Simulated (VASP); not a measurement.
# Mg3Zn2O5 (P1) in VASP: relaxation of cell and atoms with PBE

Aim: the relaxation of cell and atoms of Mg3Zn2O5 with PBE.

All numbers are computed with VASP 6.6.1; they aren't measurements. Logs are shortened: lines on timing, memory, paths and dates and some standing lists are left out, and cuts for length are marked.

## 1. The cell of the first run

The typed cell holds 10 atoms: a = 2.970 Å, b = 3.021 Å, c = 10.934 Å, α = 97.73°, β = 97.49°, γ = 89.82°.

## 2. Relaxation of cell and atoms, PBE

File INCAR:

```
SYSTEM = Mg3Zn2O5
PREC = Accurate
ENCUT = 600
EDIFF = 1E-7
ISMEAR = 0
SIGMA = 0.1
LREAL = .False.
LASPH = .True.
NELM = 100
ALGO = Normal
ISIF = 3
LWAVE = .False.
LCHARG = .False.
GGA = PE
IBRION = 2
NSW = 80
EDIFFG = -0.025
```

File KPOINTS:

```
Automatic mesh
0
Gamma
  4 4 4
  0 0 0
```

File POSCAR:

```
Mg3Zn2O5
1.0
    0.0046107909     -2.9702705426      0.0090882939
    3.0213461738     -0.0046107909      0.0062530597
   -1.4908594886      1.4552925780     10.7333296239
Mg Zn O
3 2 5
Direct
    0.6414339718      0.6345527353      0.1958568732
   -0.0112910182     -0.0224326551      0.0046404208
    0.4415230778      0.4064761633      0.8121511257
    0.7898461544      0.8259428412      0.5996796091
    0.2087892303      0.1847178295      0.4037442879
    0.4717794718      0.4750959699      0.9960849063
    0.9056156015      0.8734013148      0.7907465867
    0.2577889359      0.3259803226      0.6052007329
    0.6795745599      0.7163506686      0.3858281760
    0.1149400148      0.0799148101      0.2060672814
```

Potentials or basis: VASP PAW PBE potentials, release 64 (Mg, Zn, O).

On the command line:

```bash
> cat potpaw_PBE.64/Mg/POTCAR potpaw_PBE.64/Zn/POTCAR potpaw_PBE.64/O/POTCAR > POTCAR
> mpirun -np 1 vasp_std > vasp.out
```

OUTCAR:

```text
SYSTEM = Mg3Zn2O5
   PREC = Accurate
   ENCUT = 600
   EDIFF = 1E-7
   ISMEAR = 0
   LREAL = .False.
   LASPH = .True.
   NELM = 100
   ISIF = 3
   GGA = PE
   IBRION = 2
   NSW = 80
   EDIFFG = -0.025

 ion  position               nearest neighbor table
   1  0.641  0.635  0.196-  10 1.93   9 2.05  10 2.06   6 2.17  10 2.19  10 2.32   2 2.77   2 2.95
                             5 2.96   2 2.97   5 3.05   5 3.11   2 3.15   5 3.20
   2  0.989  0.978  0.005-   6 2.09   6 2.10   6 2.15   6 2.15  10 2.17   7 2.30   1 2.77   3 2.86
                             3 2.93   1 2.95   1 2.97   3 2.99   3 3.07   1 3.15
   3  0.442  0.406  0.812-   6 1.98   7 2.03   7 2.13   7 2.13   7 2.24   8 2.24   2 2.86   2 2.93
                             2 2.99   4 3.01   2 3.07   4 3.08   4 3.16   4 3.22
   4  0.790  0.826  0.600-   8 2.05   8 2.05   7 2.06   8 2.18   8 2.20   9 2.30   5 2.90   5 2.94
                             3 3.01   5 3.04   3 3.08   3 3.16   3 3.22
   5  0.209  0.185  0.404-   9 2.00   9 2.09  10 2.12   8 2.17   9 2.18   9 2.25   4 2.90   4 2.94
                             1 2.96   4 3.04   1 3.05   1 3.11   1 3.20
   6  0.472  0.475  0.996-   3 1.98   2 2.09   2 2.10   2 2.15   2 2.15   1 2.17
   7  0.906  0.873  0.791-   3 2.03   4 2.06   3 2.13   3 2.13   3 2.24   2 2.30
   8  0.258  0.326  0.605-   4 2.05   4 2.05   5 2.17   4 2.18   4 2.20   3 2.24
   9  0.680  0.716  0.386-   5 2.00   1 2.05   5 2.09   5 2.18   5 2.25   4 2.30
  10  0.115  0.080  0.206-   1 1.93   1 2.06   5 2.12   2 2.17   1 2.19   1 2.32

  LATTYP: Found a triclinic cell.
 ALAT       =    13.1058423376
 B/A-ratio  =     0.2266384677
 C/A-ratio  =     0.2305350610
 COS(alpha) =     0.0030846893
 COS(beta)  =     0.1136276716
 COS(gamma) =     0.5619885390

  Lattice vectors:

 A1 = (  -1.5000810704,   7.3958336632,  10.7151530361)
 A2 = (  -0.0046107909,   2.9702705426,  -0.0090882939)
 A3 = (  -3.0213461738,   0.0046107909,  -0.0062530597)

Analysis of symmetry for initial positions (statically):
=====================================================================
 Subroutine PRICEL returns:
 Original cell was already a primitive cell.

 Routine SETGRP: Setting up the symmetry group for a
 triclinic supercell.

 Subroutine GETGRP returns: Found  1 space group operations
 (whereof  1 operations were pure point group operations)
 out of a pool of  2 trial point group operations.

The static configuration has the point symmetry C_1 .

Analysis of symmetry for dynamics (positions and initial velocities):
=====================================================================
 Subroutine PRICEL returns:
 Original cell was already a primitive cell.

 Routine SETGRP: Setting up the symmetry group for a
 triclinic supercell.

 Subroutine GETGRP returns: Found  1 space group operations
 (whereof  1 operations were pure point group operations)
 out of a pool of  2 trial point group operations.

The dynamic configuration has the point symmetry C_1 .

 Subroutine INISYM returns: Found  1 space group operations
 (whereof  1 operations are pure point group operations),
 and found     1 'primitive' translations

----------------------------------------------------------------------------------------

                                     Primitive cell

  volume of cell :      96.3905

  direct lattice vectors                    reciprocal lattice vectors
     0.004610791 -2.970270543  0.009088294    -0.000607831 -0.336531257  0.045544604
     3.021346174 -0.004610791  0.006253060     0.330884355  0.000653991  0.045871165
    -1.490859489  1.455292578 10.733329624    -0.000192253  0.000284572  0.093102446

  length of vectors
     2.970288025  3.021356163 10.933659192     0.339599717  0.334049469  0.093103079

  position of ions in fractional coordinates (direct lattice)
     0.641433972  0.634552735  0.195856873
     0.988708982  0.977567345  0.004640421
     0.441523078  0.406476163  0.812151126
     0.789846154  0.825942841  0.599679609
     0.208789230  0.184717830  0.403744288
     0.471779472  0.475095970  0.996084906
     0.905615602  0.873401315  0.790746587
     0.257788936  0.325980323  0.605200733
     0.679574560  0.716350669  0.385828176
     0.114940015  0.079914810  0.206067281

  ion indices of the primitive-cell ions
   primitive index   ion index
                 1           1
                 2           2
                 3           3
                 4           4
                 5           5
                 6           6
                 7           7
                 8           8
                 9           9
                10          10

----------------------------------------------------------------------------------------

 KPOINTS: Automatic mesh

Automatic generation of k-mesh.
 Grid dimensions read from file:
 generate k-points for:    4    4    4

 Generating k-lattice:

  Cartesian coordinates                     Fractional coordinates (reciprocal lattice)
    -0.000151958 -0.084132814  0.011386151     0.250000000 -0.000000000  0.000000000
     0.082721089  0.000163498  0.011467791    -0.000000000  0.250000000  0.000000000
    -0.000048063  0.000071143  0.023275612     0.000000000  0.000000000  0.250000000

  Length of vectors
     0.084899929  0.083512367  0.023275770

  Shift w.r.t. Gamma in fractional coordinates (k-lattice)
     0.000000000  0.000000000  0.000000000

 Subroutine IBZKPT returns following result:
 ===========================================

 Found     36 irreducible k-points:

 Following reciprocal coordinates:
            Coordinates               Weight
  0.000000  0.000000  0.000000      1.000000
  0.250000 -0.000000  0.000000      2.000000
  0.500000 -0.000000  0.000000      1.000000
 -0.000000  0.250000  0.000000      2.000000
  0.250000  0.250000 -0.000000      2.000000
  0.500000  0.250000  0.000000      2.000000
[... 16 lines left out ...]
  0.000000 -0.250000  0.250000      2.000000
  0.250000 -0.250000  0.250000      2.000000
 [... further k-points ...]
   k-points           NKPTS =     36   k-points in BZ     NKDIM =     36   number of bands    NBANDS=     36
   number of dos      NEDOS =    301   number of ions     NIONS =     10
   total plane-waves  NPLWV =  51840
   dimension x,y,z NGX =    24 NGY =   24 NGZ =   90
   dimension x,y,z NGXF=    48 NGYF=   48 NGZF=  180
   ions per type =               3   2   5
   NGX,Y,Z   is equivalent  to a cutoff of  13.43, 13.21, 13.68 a.u.
   NGXF,Y,Z  is equivalent  to a cutoff of  26.87, 26.41, 27.37 a.u.
 SYSTEM =  Mg3Zn2O5
   PREC   = accura    normal or accurate (medium, high low for compatibility)
   ISTART =      0    job   : 0-new  1-cont  2-samecut
   ICHARG =      2    charge: 1-file 2-atom 10-const
   ISPIN  =      1    spin polarized calculation?
   LNONCOLLINEAR =      F non collinear calculations
   LSORBIT =      F    spin-orbit coupling
   LASPH  =      T    aspherical Exc in radial PAW
   ENCUT  =  600.0 eV  44.10 Ry    6.64 a.u.   5.93  6.03 21.84*2*pi/ulx,y,z
   NELM   =    100;   NELMIN=  2; NELMDL= -5     # of ELM steps
   EDIFF  = 0.1E-06   stopping-criterion for ELM
   LREAL  =      F    real-space projection
   EDIFFG = -.3E-01   stopping-criterion for IOM
   NSW    =     80    number of steps for IOM
   IBRION =      2    ionic relax: 0-MD 1-quasi-New 2-CG
   NFREE  =      1    steps in history (QN), initial steepest desc. (CG)
   ISIF   =      3    stress and relaxation
   ISYM   =      2    0-nonsym 1-usesym 2-fastsym
   POTIM  = 0.5000    time-step for ionic-motion
   TEBEG  =    0.0;   TEEND  =   0.0 temperature during run
   PSTRESS=    0.0 pullay stress
   NELECT =      60.0000    total number of electrons
   NUPDOWN=      -1.0000    fix difference up-down
   EMIN   =  10.00;   EMAX   =-10.00  energy-range for DOS
   EFERMI =   0.00;   METHOD = LEGACY
   ISMEAR =     0;   SIGMA  =   0.10  broadening in eV -4-tet -1-fermi 0-gaus
   EFERMI_NEDOS =   21; number of points for ismear=-14 and -15
   IALGO  =     38    algorithm
   IMIX   =      4    mixing-type and parameters
     AMIX     =   0.40;   BMIX     =  1.00
     AMIX_MAG =   1.60;   BMIX_MAG =  1.00
  volume/ion in A,a.u.               =       9.64        65.05
  Fermi-wavevector in a.u.,A,eV,Ry     =   1.397807  2.641472 26.583928  1.953864
  Thomas-Fermi vector in A             =   2.521027
   LORBIT       =      0    0 simple, 1 ext, 2 COOP (PROOUT), +10 PAW based schemes
   GGA     = PE    functional components
   LHFCALC =     F    Hartree Fock is set to
   AEXX    =    0.0000 exact exchange contribution
   IVDW    =     0    specifies the selected vdW correction
   LEPSILON=     F    determine dielectric tensor
   LRPA    =     F    only Hartree local field effects (RPA)
 conjugate gradient relaxation of ions
 non-spin polarized calculation
 Gauss-broadening in eV      SIGMA  =   0.10
  energy-cutoff  :      600.00
  volume of cell :       96.39
 maximum number of plane-waves:      3241
   NGX = 11   NGY = 13   NGZ = 43

--------------------------------------- Ionic step        1  -------------------------------------------

 number of electron      60.0000006 magnetization

 Free energy of the ion-electron system (eV)
  ---------------------------------------------------
  ext. energy  EPLUGINS =         0.00000000
  ---------------------------------------------------
  free energy    TOTEN  =       -52.04046969 eV

  energy without entropy =      -52.04046969  energy(sigma->0) =      -52.04046969

------------------------ aborting loop because EDIFF is reached ----------------------------------------

  FORCE on cell =-STRESS in cart. coord.  units (eV):
  Direction    XX          YY          ZZ          XY          YZ          ZX
  --------------------------------------------------------------------------------------
  -------------------------------------------------------------------------------------
  Total        2.9011372      5.2782772      2.9147916     -0.4869810      0.7246221     -0.4652496
  in kB       48.2219176     87.7340958     48.4488763     -8.0944657     12.0444718     -7.7332534
  external PRESSURE =      61.4682966 kB  Pullay stress =       0.0000000 kB
[... 113 lines left out ...]
  FREE ENERGIE OF THE ION-ELECTRON SYSTEM (eV)
  ---------------------------------------------------
  free  energy   TOTEN  =       -52.7429970002 eV

  energy  without entropy=      -52.7429970002  energy(sigma->0) =      -52.74299700

[... ionic steps 4 to 13 ...]

--------------------------------------- Ionic step       14  -------------------------------------------

 number of electron      59.9999980 magnetization

------------------------ aborting loop because EDIFF is reached ----------------------------------------

  FORCE on cell =-STRESS in cart. coord.  units (eV):
  Direction    XX          YY          ZZ          XY          YZ          ZX
  --------------------------------------------------------------------------------------
  -------------------------------------------------------------------------------------
  Total        0.0269482     -0.0174280     -0.0224348      0.0033898     -0.0301733      0.0096537
  in kB        0.4391214     -0.2839896     -0.3655754      0.0552366     -0.4916744      0.1573070
  external PRESSURE =      -0.0701479 kB  Pullay stress =       0.0000000 kB
[... 73 lines left out ...]
  energy  without entropy=      -52.9744460618  energy(sigma->0) =      -52.97444606

--------------------------------------- Ionic step       16  -------------------------------------------

 number of electron      59.9999977 magnetization

 Free energy of the ion-electron system (eV)
  ---------------------------------------------------
  ext. energy  EPLUGINS =         0.00000000
  ---------------------------------------------------
  free energy    TOTEN  =       -52.97497603 eV

  energy without entropy =      -52.97497603  energy(sigma->0) =      -52.97497603

 E-fermi :   3.7213     XC(G=0): -11.4141

 val. band max:        3.1920169886   @ k =   0.5000  -0.0000   0.0000
 cond. band min:       5.2317533790   @ k =   0.0000   0.0000   0.0000
 fundamental gap:      2.0397363904
 Fermi energy:         3.7213424409

 k-point     1 :       0.0000    0.0000    0.0000
  band No.  band energies     occupation
      1     -14.9799      2.00000
      2     -14.4114      2.00000
      3     -14.2985      2.00000
      4     -13.6927      2.00000
      5     -13.3256      2.00000
      6      -2.2913      2.00000
[... 925 lines left out ...]
     35      12.2281      0.00000
     36      13.3235      0.00000

 [... further k-points ...]

------------------------ aborting loop because EDIFF is reached ----------------------------------------

  FORCE on cell =-STRESS in cart. coord.  units (eV):
  Direction    XX          YY          ZZ          XY          YZ          ZX
  --------------------------------------------------------------------------------------
  -------------------------------------------------------------------------------------
  Total        0.0462345      0.0481848      0.0235238      0.0112586      0.0028663     -0.0020222
  in kB        0.7537295      0.7855230      0.3834920      0.1835405      0.0467266     -0.0329672
  external PRESSURE =       0.6409148 kB  Pullay stress =       0.0000000 kB
[... 25 lines left out ...]
  FREE ENERGIE OF THE ION-ELECTRON SYSTEM (eV)
  ---------------------------------------------------
  free  energy   TOTEN  =       -52.9749760257 eV

  energy  without entropy=      -52.9749760257  energy(sigma->0) =      -52.97497603

 reached required accuracy - stopping structural energy minimisation
```

Wall time 55 min (1 thread of Intel Xeon 8259CL, shared host); peak memory 0.29 GiB.

Results:

| Item | Value |
| --- | --- |
| Free energy | -52.9750 eV |
| Relaxed volume | 9.83 Å³/atom |
| Relaxed cell | a = 3.031 Å, b = 3.031 Å, c = 10.910 Å, α = 97.98°, β = 98.00°, γ = 89.99° |
| Space group after relaxing (to 0.1 Å) | I4/mmm (No. 139) |
| Energy gained by relaxing | 93.5 meV/atom |
| Ionic steps | 16 |
| Pressure after relaxing | 0.1 GPa |
| Largest force after relaxing | 0.022 eV/Å |
| Band gap on the k mesh | 2.04 eV (least direct gap 2.87 eV) |

Forces in eV/Å, atoms in the order of the input:
```
Mg   0.010  0.006 -0.006
Mg  -0.003  0.019 -0.006
Mg  -0.006 -0.005 -0.003
Zn   0.001  0.005 -0.008
Zn  -0.011  0.001 -0.003
O    0.008  0.005  0.007
O    0.000 -0.015 -0.005
O    0.000 -0.011  0.019
O   -0.015 -0.004 -0.002
O    0.016  0.000  0.007
```

Step by step:
```tsv
step	energy change (eV)	largest force (eV/Å)	pressure (GPa)	volume (Å³)
1	0.0000	2.6465	6.15	96.39
2	-0.7002	0.9549	-4.34	101.64
3	-0.7025	0.9589	-3.89	101.32
4	-0.8527	0.4414	-0.19	98.56
5	-0.8720	0.4500	2.02	97.16
6	-0.9107	0.2793	0.21	98.21
7	-0.9120	0.2826	-0.16	98.44
8	-0.9249	0.1309	-0.34	98.54
9	-0.9273	0.1174	-0.44	98.60
10	-0.9305	0.0868	0.29	98.13
11	-0.9306	0.0820	0.44	98.05
12	-0.9326	0.0486	0.04	98.30
13	-0.9329	0.0695	-0.23	98.46
14	-0.9340	0.0555	-0.01	98.32
15	-0.9340	0.0612	0.02	98.31
16	-0.9345	0.0218	0.06	98.28
```

Final structure:
```
CELL_PARAMETERS angstrom
0.00025 -3.03112 -0.00016
3.03095 -0.00051 0.00008
-1.51526 1.51704 10.69745
ATOMIC_POSITIONS crystal
Mg 0.60047 0.59821 0.19888
Mg 0.00154 0.99944 0.00007
Mg 0.39986 0.40082 0.80123
Zn 0.79980 0.80091 0.60089
Zn 0.19963 0.20122 0.39925
O 0.50080 0.49897 0.99993
O 0.90065 0.90174 0.80355
O 0.29998 0.30179 0.60256
O 0.69835 0.70009 0.39726
O 0.09892 0.09681 0.19638
```

Levels at points of the mesh, in eV from the valence-band top:
| k point | band 26 | band 27 | band 28 | band 29 | band 30 | band 31 | band 32 | band 33 | band 34 | band 35 |
| --- | --- | --- | --- | --- | --- | --- | --- | --- | --- | --- |
| (0.00, 0.00, 0.00) | -1.29 | -1.29 | -0.95 | -0.84 | -0.83 | 2.04 | 4.31 | 5.38 | 6.80 | 8.45 |
| (0.50, 0.00, 0.00) | -1.29 | -0.81 | -0.60 | 0.00 | 0.00 | 5.98 | 6.14 | 6.98 | 7.45 | 7.81 |
| (0.00, 0.50, 0.00) | -1.30 | -0.81 | -0.60 | 0.00 | 0.00 | 5.99 | 6.13 | 6.98 | 7.45 | 7.81 |
| (0.50, 0.50, 0.00) | -2.21 | -2.19 | -2.17 | -2.17 | -2.05 | 5.17 | 5.27 | 9.05 | 9.09 | 9.16 |
| (0.00, 0.00, 0.50) | -1.62 | -1.22 | -1.22 | -0.84 | -0.84 | 2.56 | 3.70 | 5.45 | 7.17 | 8.21 |
| (0.50, 0.00, 0.50) | -1.29 | -0.81 | -0.60 | 0.00 | 0.00 | 5.99 | 6.13 | 6.98 | 7.45 | 7.81 |
| (0.00, 0.50, 0.50) | -1.30 | -0.81 | -0.60 | 0.00 | 0.00 | 5.99 | 6.13 | 6.98 | 7.45 | 7.81 |
| (0.50, 0.50, 0.50) | -2.21 | -2.19 | -2.17 | -2.16 | -2.05 | 5.17 | 5.27 | 9.05 | 9.09 | 9.16 |

Caveat: the k points lie up to 0.52 Å⁻¹ apart in the final cell. A k mesh can miss the band edges.
